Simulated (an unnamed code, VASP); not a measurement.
## Two plane-wave programs on Au3C

Contents of INCAR:

```
ALGO = Normal ; DIPOL = 0.5 0.5 0.348
EDIFF = 1E-7 ; ENCUT = 520
GGA = PE ; IDIPOL = 3
ISIF = 2 ; ISMEAR = 0
LASPH = True ; LCHARG = False
LDIPOL = True ; LREAL = False
LWAVE = False ; NBANDS = 26
NELM = 60 ; PREC = Accurate
SIGMA = 0.1
```

Contents of KPOINTS:

```
k-points
0
Gamma
  9 9 1
```

POSCAR

```
Au3C
1.0
    2.9402049748      0.0000000000      0.0000000000
   -1.4701024874      2.5462922005      0.0000000000
    0.0000000000      0.0000000000     21.8974947720
Au C
3 1
Direct
    0.6666666667      0.3333333333      0.1826692981
    0.3333333333      0.6666666667      0.2945190844
    0.0000000000      0.0000000000      0.4063247812
    0.0000000000      0.0000000000      0.5099896079
```

Input for the unnamed code:

```yaml
crystal:
  lattice:
    - [2.9402049748, 0.0, 0.0]
    - [-1.4701024874, 2.5462922005, 0.0]
    - [0.0, 0.0, 21.897494772]
  atoms:
    - { symbol: Au, position: [0.6666666667, 0.3333333333, 0.1826692981] }
    - { symbol: Au, position: [0.3333333333, 0.6666666667, 0.2945190844] }
    - { symbol: Au, position: [0.0, 0.0, 0.4063247812] }
    - { symbol: C, position: [0.0, 0.0, 0.5099896079] }
basis:
  ecutwfc: 420
kpoints:
  mp_grid: { grid: [9, 9, 1] }
hamiltonian:
  xc: pbe
scf:
  occupations: { method: gaussian, width: 0.1 }
output:
  forces: true
  eigenvalues: true
efield:
  axis: 3
  dipole_correction: true
  ramp_width: 0.04
```

Alike in both runs: task single point; functional PBE; k mesh 9 × 9 × 1; occupations gaussian, width 0.1 eV; no spin polarisation.

|  | VASP | unnamed code |
| --- | --- | --- |
| version | VASP 6.6.1 | unnamed code |
| potentials or method | VASP PAW PBE potentials, release 64 (Au, C) | scalar-relativistic, plane waves, PAW |
| plane-wave cutoff (eV) | 520 | 420 |
| valence electrons in the cell | 37 | 61 |

The unnamed code gave:

```
gap on the k mesh at the Fermi level (eV) : none
rms of the force components (eV/Å)        : 0.740
```

Task: Estimate VASP's values.

Result: gap on the k mesh at the Fermi level (eV): none; rms of the force components (eV/Å): 0.734.

Atom by atom the forces differ by 0.006 eV/Å (rms over components). A gap of «none» marks a metal or a gap that the smearing closes. The functional is the same, so the differences come from potentials, cutoffs and numerics. VASP's potentials hold 37 valence electrons a cell and the unnamed code's 61, so a difference there can come from the potentials and not from the codes.

Spin-orbit coupling is off throughout.

How long it took:

|  | unnamed code | VASP |
| --- | --- | --- |
| wall time | 4.6 s | not given |
| run on | 1 thread | 1 core |
| processor | Intel Xeon Platinum 8488C (Sapphire Rapids) | Intel Xeon Platinum 8259CL (Skylake/Cascade Lake) |
| launch command | `dft run input.yaml --threads 1 --pin off --max-ram 3072MiB --backend cpu --events-out ev --progress --plain --runs-dir out` | `mpirun -np 1 vasp_std > vasp.out` |

Each time is that of a single run on a host shared with other jobs, which can slow it. A run may also have computed things that aren't shown. The unnamed code was a development build. These times show the scale of the cost.
